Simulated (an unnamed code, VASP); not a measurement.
# One calculation of S, two programs

```
S
1.0
     8.58916   -0.59044   -1.50906
    -0.17431    5.61987   -0.55462
     0.09097   -3.50805    4.42356
S
6
Cartesian
  5.3236 -1.9830 2.4296
  0.8329 4.9018 2.1512
  8.1071 4.1048 -0.9515
  0.7235 4.7728 -1.1285
  5.0950 0.9394 -0.0061
  3.8589 2.3597 0.8663
```

Alike in both runs: functional PBE; k mesh 4 × 4 × 4; occupations gaussian, width 0.1 eV; no spin polarisation.

The unnamed code relaxed the structure, and its values are those at the end. VASP's run is a single point on that final structure, the one shown.

|  | VASP | unnamed code |
| --- | --- | --- |
| version | VASP 6.6.1 | unnamed code |
| potentials or method | VASP PAW PBE potentials, release 64 (S) | scalar-relativistic, plane waves, PAW |
| plane-wave cutoff (eV) | 520 | 420 |
| valence electrons in the cell | 36 | 36 |

```csv
,VASP,unnamed code,unnamed code less VASP
gap on the k mesh at the Fermi level (eV),2.39,2.34,-0.055
least direct gap on the mesh (eV),2.53,2.48,-0.057
pressure (GPa),-0.3,0.1,+0.39
rms of the force components (eV/Å),0.074,0.016,-0.0575
```

The functional is the same, so the differences come from potentials, cutoffs and numerics.
